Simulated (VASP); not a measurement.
# Si16HC15 (a cell with a defect) in VASP: single point with PBE

Aim: the single point of Si16HC15 (a cell with a defect) with PBE.

All numbers are computed with VASP 6.6.1; they aren't measurements. Logs are shortened: lines on timing, memory, paths and dates and some standing lists are left out, and cuts for length are marked.

**1. The cell of the first run**

The cell holds a defect, 32 atoms: a = 7.586 Å, b = 7.586 Å, c = 7.586 Å, α = 109.47°, β = 109.47°, γ = 109.47°.

**2. Single point, PBE**

INCAR reads:

```
PREC     = Accurate       # precision mode
ENCUT    = 520            # plane-wave cutoff, eV
EDIFF    = 1E-6           # SCF threshold, eV
ISMEAR   = -1             # smearing method
SIGMA    = 0.01           # smearing width, eV
LREAL    = Auto         
LASPH    = T              # aspherical terms in the spheres
NELM     = 120            # most SCF steps
ALGO     = Normal         # electronic algorithm
ISIF     = 2              # what is computed and relaxed
LWAVE    = F              # write WAVECAR
LCHARG   = T              # write CHGCAR
GGA      = PE             # functional
LELF     = T              # ELF
LVHAR    = T            
NBANDS   = 84             # bands
NELECT   = 123.0        
GGA_COMPAT= F
```

KPOINTS reads:

```
Automatic mesh
0
Gamma
  1 1 1
  0.25 0.25 0.25
```

POSCAR reads:

```
Si16HC15
1.0
   -4.3797049987      4.3797049987     -4.3797049987
    4.3797049987      4.3797049987      4.3797049987
    4.3797049987     -4.3797049987     -4.3797049987
Si C H
16 15 1
Direct
    0.0033013585      0.0060680347      0.7525230741
   -0.0013423894      0.2510728924      0.5000806305
   -0.0008182717      0.5039851901      0.2504504642
    0.0037198672      0.7535583330      0.0025934099
    0.2515601200      0.0013875913      0.4982590796
    0.2277049324      0.2570945637      0.2505743993
    0.2488893587      0.4993761958     -0.0018952166
    0.2533702219      0.7535484446      0.7529513499
    0.5010794343     -0.0242326638      0.2502905188
    0.5013015265      0.2569548315     -0.0230845168
    0.5012375727      0.5039531986      0.7484227627
    0.5012576653      0.7517653872      0.5027827892
    0.7490753838      0.0014264282      0.0008224830
    0.7508803464      0.2510649642      0.7478907009
    0.7747179806      0.5306756343      0.5239871783
    0.7535334438      0.7517901938      0.2504760756
    0.0032223815      0.0027649431      0.0002786012
    0.0007348859      0.2518883950      0.7499456634
   -0.0007154368      0.5008182738      0.4982919156
    0.0016895134      0.7523896183      0.2504476205
    0.2510154617      0.0026961253      0.7523842343
    0.2533376261      0.2529289775      0.5007148573
    0.2511331505      0.5063307288      0.2504539944
    0.2479043821      0.7466595639     -0.0028811935
    0.5012044538      0.0000109123      0.5036512262
    0.5012214853      0.5062548760      0.0003528866
    0.5012362108      0.7523767723      0.7509388827
    0.7544125469      0.0000594957      0.2504247599
    0.7515062812      0.2529260702      0.0025687382
    0.7490932261      0.5008206272      0.7485493413
    0.7513974473      0.7565859148      0.5006282427
    0.5005191099      0.1801513809      0.2500637052
```

Potentials or basis: VASP PAW PBE potentials, release 64 (Si, C, H).

Run with:

```
$ cat potpaw_PBE.64/Si/POTCAR potpaw_PBE.64/C/POTCAR potpaw_PBE.64/H/POTCAR > POTCAR
$ mpirun -np 1 vasp_std > vasp.out
```

OUTCAR:

```text
PREC = Accurate
   ENCUT = 520
   EDIFF = 1E-6
   ISMEAR = -1
   LREAL = Auto
   LASPH = T
   NELM = 120
   ISIF = 2
   GGA = PE
   NELECT = 123.0

 ion  position               nearest neighbor table
   1  0.003  0.006  0.753-  18 1.88  17 1.89  21 1.89  31 1.90  15 2.95   7 3.06  14 3.08   2 3.08
                            10 3.09   6 3.09  12 3.11  16 3.11   5 3.11  13 3.11   4 3.11   8 3.11
   2  0.999  0.251  0.500-  28 1.88  18 1.89  19 1.90  22 1.93   6 2.97  14 3.07   1 3.08   7 3.08
                             9 3.09  13 3.09  16 3.09   8 3.11   3 3.11  11 3.11   5 3.11  15 3.13
   3  0.999  0.504  0.250-  20 1.88  19 1.89  29 1.89  23 1.91   6 2.95  16 3.06   5 3.08   4 3.08
                            10 3.09  15 3.09   7 3.11  12 3.11   8 3.11   2 3.11  13 3.11  14 3.11
   4  0.004  0.754  0.003-  24 1.88  20 1.89  17 1.90  30 1.93  15 2.97   5 3.07   3 3.08  16 3.08
                             9 3.09   8 3.09   7 3.09  11 3.11  14 3.11  13 3.11   1 3.11   6 3.13
   5  0.252  0.001  0.498-  25 1.88  20 1.89  22 1.90  21 1.93  10 2.97   4 3.07   3 3.08  16 3.08
                             9 3.09  14 3.09  12 3.09   1 3.11   8 3.11  11 3.11   2 3.11   6 3.12
   6  0.228  0.257  0.251-  23 1.84  22 1.85  17 1.85   3 2.95   2 2.97  13 2.97  12 3.07   7 3.07
                            11 3.09   1 3.09   5 3.12   4 3.13
   7  0.249  0.499  0.998-  18 1.88  24 1.88  23 1.89  26 1.89   9 2.95   1 3.06   6 3.07  10 3.07
                            14 3.08   2 3.08   8 3.09   4 3.09  11 3.11   3 3.11  16 3.13  12 3.13
   8  0.253  0.754  0.753-  24 1.88  27 1.89  21 1.90  19 1.93  15 2.97  13 3.07  11 3.08  12 3.08
                             9 3.09   4 3.09   7 3.09   2 3.11   3 3.11   5 3.11   1 3.11  10 3.12
   9  0.501  0.976  0.250-  32 1.55  24 1.87  28 1.87  25 1.87   7 2.95  16 2.95  12 2.95   8 3.09
                             4 3.09  13 3.09   5 3.09   2 3.09  14 3.09
  10  0.501  0.257  0.977-  26 1.84  29 1.85  21 1.85  11 2.95  14 2.97   5 2.97   7 3.07  16 3.07
                             3 3.09   1 3.09  13 3.12   8 3.12
  11  0.501  0.504  0.748-  27 1.88  30 1.89  22 1.89  26 1.91  10 2.95  12 3.06   8 3.08  13 3.08
                             6 3.09  15 3.09   7 3.11  16 3.11   4 3.11  14 3.11   5 3.11   2 3.11
  12  0.501  0.752  0.503-  27 1.88  25 1.88  31 1.89  23 1.89   9 2.95  11 3.06  15 3.07   6 3.07
                            13 3.08   8 3.08  14 3.09   5 3.09   1 3.11   3 3.11  16 3.13   7 3.13
  13  0.749  0.001  0.001-  28 1.88  27 1.89  29 1.90  17 1.93   6 2.97   8 3.07  11 3.08  12 3.08
                             9 3.09   2 3.09  16 3.09   4 3.11   1 3.11   3 3.11  14 3.11  10 3.12
  14  0.751  0.251  0.748-  25 1.88  18 1.89  30 1.90  29 1.93  10 2.97   2 3.07   1 3.08   7 3.08
                             9 3.09   5 3.09  12 3.09   4 3.11  11 3.11   3 3.11  13 3.11  15 3.13
  15  0.775  0.531  0.524-  31 1.84  30 1.85  19 1.85   1 2.95   4 2.97   8 2.97  12 3.07  16 3.07
                            11 3.09   3 3.09  14 3.13   2 3.13
  16  0.754  0.752  0.250-  20 1.88  28 1.88  31 1.89  26 1.89   9 2.95   3 3.06  15 3.07  10 3.07
                             5 3.08   4 3.08   2 3.09  13 3.09   1 3.11  11 3.11  12 3.13   7 3.13
  17  0.003  0.003  0.000-   6 1.85   1 1.89   4 1.90  13 1.93
  18  0.001  0.252  0.750-   1 1.88   7 1.88  14 1.89   2 1.89
  19  0.999  0.501  0.498-  15 1.85   3 1.89   2 1.90   8 1.93
  20  0.002  0.752  0.250-   3 1.88  16 1.88   5 1.89   4 1.89
  21  0.251  0.003  0.752-  10 1.85   1 1.89   8 1.90   5 1.93
  22  0.253  0.253  0.501-   6 1.85  11 1.89   5 1.90   2 1.93
  23  0.251  0.506  0.250-   6 1.84   7 1.89  12 1.89   3 1.91
  24  0.248  0.747  0.997-   9 1.87   7 1.88   8 1.88   4 1.88
  25  0.501  0.000  0.504-   9 1.87  12 1.88   5 1.88  14 1.88
  26  0.501  0.506  0.000-  10 1.84   7 1.89  16 1.89  11 1.91
  27  0.501  0.752  0.751-  11 1.88  12 1.88  13 1.89   8 1.89
  28  0.754  0.000  0.250-   9 1.87  16 1.88  13 1.88   2 1.88
  29  0.752  0.253  0.003-  10 1.85   3 1.89  13 1.90  14 1.93
  30  0.749  0.501  0.749-  15 1.85  11 1.89  14 1.90   4 1.93
  31  0.751  0.757  0.501-  15 1.84  12 1.89  16 1.89   1 1.90
  32  0.501  0.180  0.250-   9 1.55

  LATTYP: Found a body centered cubic cell.
 ALAT       =     8.7594099974

  Lattice vectors:

 A1 = (  -4.3797049987,   4.3797049987,  -4.3797049987)
 A2 = (   4.3797049987,   4.3797049987,   4.3797049987)
 A3 = (   4.3797049987,  -4.3797049987,  -4.3797049987)

Analysis of symmetry for initial positions (statically):
=====================================================================
 Subroutine PRICEL returns:
 Original cell was already a primitive cell.

 Routine SETGRP: Setting up the symmetry group for a
 body centered cubic supercell.

 Subroutine GETGRP returns: Found  1 space group operations
 (whereof  1 operations were pure point group operations)
 out of a pool of 48 trial point group operations.

The static configuration has the point symmetry C_1 .

Analysis of symmetry for dynamics (positions and initial velocities):
=====================================================================
 Subroutine PRICEL returns:
 Original cell was already a primitive cell.

[... 101 lines left out ...]
 Grid dimensions read from file:
 generate k-points for:    1    1    1

 Generating k-lattice:

  Cartesian coordinates                     Fractional coordinates (reciprocal lattice)
     0.000000000  0.114162940 -0.114162940     1.000000000  0.000000000  0.000000000
     0.114162940  0.114162940  0.000000000     0.000000000  1.000000000  0.000000000
     0.114162940  0.000000000 -0.114162940     0.000000000  0.000000000  1.000000000

  Length of vectors
     0.161450778  0.161450778  0.161450778

  Shift w.r.t. Gamma in fractional coordinates (k-lattice)
     0.250000000  0.250000000  0.250000000

 Subroutine IBZKPT returns following result:
 ===========================================

 Found      1 irreducible k-points:

 Following reciprocal coordinates:
            Coordinates               Weight
  0.250000  0.250000  0.250000      2.000000
   k-points           NKPTS =      1   k-points in BZ     NKDIM =      1   number of bands    NBANDS=     84
   number of dos      NEDOS =    301   number of ions     NIONS =     32
   total plane-waves  NPLWV = 175616
   dimension x,y,z NGX =    56 NGY =   56 NGZ =   56
   dimension x,y,z NGXF=   112 NGYF=  112 NGZF=  112
   ions per type =              16  15   1
   NGX,Y,Z   is equivalent  to a cutoff of  12.27, 12.27, 12.27 a.u.
   NGXF,Y,Z  is equivalent  to a cutoff of  24.55, 24.55, 24.55 a.u.
 SYSTEM =  unknown system
   PREC   = accura    normal or accurate (medium, high low for compatibility)
   ISTART =      0    job   : 0-new  1-cont  2-samecut
   ICHARG =      2    charge: 1-file 2-atom 10-const
   ISPIN  =      1    spin polarized calculation?
   LNONCOLLINEAR =      F non collinear calculations
   LSORBIT =      F    spin-orbit coupling
   LASPH  =      T    aspherical Exc in radial PAW
   ENCUT  =  520.0 eV  38.22 Ry    6.18 a.u.  14.10 14.10 14.10*2*pi/ulx,y,z
   NELM   =    120;   NELMIN=  2; NELMDL= -5     # of ELM steps
   EDIFF  = 0.1E-05   stopping-criterion for ELM
   LREAL  =      T    real-space projection
   EDIFFG = 0.1E-04   stopping-criterion for IOM
   NSW    =      0    number of steps for IOM
   IBRION =     -1    ionic relax: 0-MD 1-quasi-New 2-CG
   NFREE  =      0    steps in history (QN), initial steepest desc. (CG)
   ISIF   =      2    stress and relaxation
   ISYM   =      2    0-nonsym 1-usesym 2-fastsym
   POTIM  = 0.5000    time-step for ionic-motion
   TEBEG  =    0.0;   TEEND  =   0.0 temperature during run
   PSTRESS=    0.0 pullay stress
   NELECT =     123.0000    total number of electrons
   NUPDOWN=      -1.0000    fix difference up-down
   EMIN   =  10.00;   EMAX   =-10.00  energy-range for DOS
   EFERMI =   0.00;   METHOD = LEGACY
   ISMEAR =    -1;   SIGMA  =   0.01  broadening in eV -4-tet -1-fermi 0-gaus
   EFERMI_NEDOS =   21; number of points for ismear=-14 and -15
   IALGO  =     38    algorithm
   IMIX   =      4    mixing-type and parameters
     AMIX     =   0.40;   BMIX     =  1.00
     AMIX_MAG =   1.60;   BMIX_MAG =  1.00
  volume/ion in A,a.u.               =      10.50        70.87
  Fermi-wavevector in a.u.,A,eV,Ry     =   1.171058  2.212978 18.658710  1.371376
  Thomas-Fermi vector in A             =   2.307507
   LORBIT       =      0    0 simple, 1 ext, 2 COOP (PROOUT), +10 PAW based schemes
   GGA     = PE    functional components
[... 5 lines left out ...]
 non-spin polarized calculation
  energy-cutoff  :      520.00
  volume of cell :      336.04
 maximum number of plane-waves:      9024
 NGX is ok and might be reduce to    56

 number of electron     122.9999997 magnetization

 Free energy of the ion-electron system (eV)
  ---------------------------------------------------
  ext. energy  EPLUGINS =         0.00000000
  ---------------------------------------------------
  free energy    TOTEN  =      -247.40558046 eV

  energy without entropy =     -247.39171752  energy(sigma->0) =     -247.39864899

 E-fermi :   9.1960     XC(G=0): -11.1226

 val. band max:        7.1382188707   @ k =   0.2500   0.2500   0.2500
 cond. band min:       9.1960242900   @ k =   0.2500   0.2500   0.2500
 fundamental gap:      2.0578054193
 Fermi energy:         9.1960242900

 k-point     1 :       0.2500    0.2500    0.2500
  band No.  band energies     occupation
      1      -6.3482      2.00000
      2      -6.3479      2.00000
      3      -6.3423      2.00000
      4      -5.9830      2.00000
      5      -3.7226      2.00000
      6      -3.7217      2.00000
[... 65 lines left out ...]
     72      11.8951      0.00000
     73      11.9924      0.00000
 [bands above 73 left out]

------------------------ aborting loop because EDIFF is reached ----------------------------------------

  FORCE on cell =-STRESS in cart. coord.  units (eV):
  Direction    XX          YY          ZZ          XY          YZ          ZX
  --------------------------------------------------------------------------------------
  -------------------------------------------------------------------------------------
  Total      -16.9063974    -16.9066045    -16.9705254      3.3409081      3.3151355      3.2984241
  in kB      -80.6059476    -80.6069351    -80.9116954     15.9287079     15.8058298     15.7261535
  external PRESSURE =     -80.7081927 kB  Pullay stress =       0.0000000 kB

 VOLUME and BASIS-vectors are now :
 -----------------------------------------------------------------------------
  energy-cutoff  :      520.00
  volume of cell :      336.04
      direct lattice vectors                 reciprocal lattice vectors
    -4.379704999  4.379704999 -4.379704999     0.000000000  0.114162940 -0.114162940
     4.379704999  4.379704999  4.379704999     0.114162940  0.114162940  0.000000000
     4.379704999 -4.379704999 -4.379704999     0.114162940  0.000000000 -0.114162940

 POSITION                                       TOTAL-FORCE (eV/Angst)
 -----------------------------------------------------------------------------------
      3.30795     -3.25479     -3.28371         0.000092     -0.000867     -0.005048
     -1.08399      3.28325     -5.46441         0.002811      0.005430     -0.000820
     -1.07192      5.48653     -3.26571        -0.001141      0.000224     -0.003242
      3.29543      3.30530      3.27271         0.005521      0.003457      0.001716
      1.08655     -1.07439     -3.27791         0.007425     -0.000423     -0.000906
      1.22616      1.02584     -0.96872        -0.005298     -0.005659      0.004864
[... 24 lines left out ...]
      2.21533      4.41192     -2.16988        -0.005545     -0.004881      0.000453
     -0.30791      1.88593     -2.49832        -0.016891     -0.012218     -0.017499
 -----------------------------------------------------------------------------------
    total drift:                               -0.038348     -0.061734      0.009725

  FREE ENERGIE OF THE ION-ELECTRON SYSTEM (eV)
  ---------------------------------------------------
  free  energy   TOTEN  =      -247.4055804603 eV

  energy  without entropy=     -247.3917175167  energy(sigma->0) =     -247.39864899
```

Wall time 99 s (1 thread of Intel Xeon 8481C, shared host); peak memory 0.4 GiB.

What came out:

```yaml
Free_energy: -247.4056 eV
Largest_force: 0.040 eV/Å
```

Forces on the atoms (eV/Å):
```
Si   0.000 -0.001 -0.005
Si   0.003  0.005 -0.001
Si  -0.001  0.000 -0.003
Si   0.006  0.003  0.002
Si   0.007  0.000 -0.001
Si  -0.005 -0.006  0.005
Si   0.000  0.001 -0.002
Si   0.000  0.002  0.004
Si   0.031  0.020  0.016
Si   0.001  0.007  0.009
Si   0.004 -0.002  0.001
Si   0.001  0.000  0.005
Si  -0.006  0.008  0.001
Si   0.004 -0.002  0.002
Si  -0.006  0.002 -0.012
Si  -0.005 -0.003  0.002
C   -0.002 -0.015  0.006
C    0.005  0.009  0.000
C   -0.003  0.001 -0.005
C    0.000 -0.004  0.001
C   -0.009 -0.005  0.003
C    0.003 -0.011 -0.002
C   -0.003 -0.001 -0.005
C    0.005  0.004 -0.005
C   -0.006  0.007  0.008
C    0.001 -0.002 -0.005
C    0.000  0.007 -0.001
C    0.006 -0.009  0.002
C   -0.008  0.003 -0.004
C    0.001 -0.003  0.000
C   -0.006 -0.005  0.000
H   -0.017 -0.012 -0.017
```

Levels at points of the mesh, in eV from the Fermi level:
```tsv
k point	band 59	band 60	band 61	band 62	band 63	band 64	band 65	band 66
(0.25, 0.25, 0.25)	-2.06	-2.06	-2.06	0.00	0.90	0.91	2.15	2.27
```

Caveat: the k points lie up to 1.01 Å⁻¹ apart, too coarse for converged energies and pressures of a metal; the cell carries a net charge on a neutralising background, which shifts energy and pressure; the cell is charged against a uniform background, so pressure and absolute levels hang on convention; an odd number of electrons without spin polarisation forces a metal; a magnetic or distorted state may lie lower.
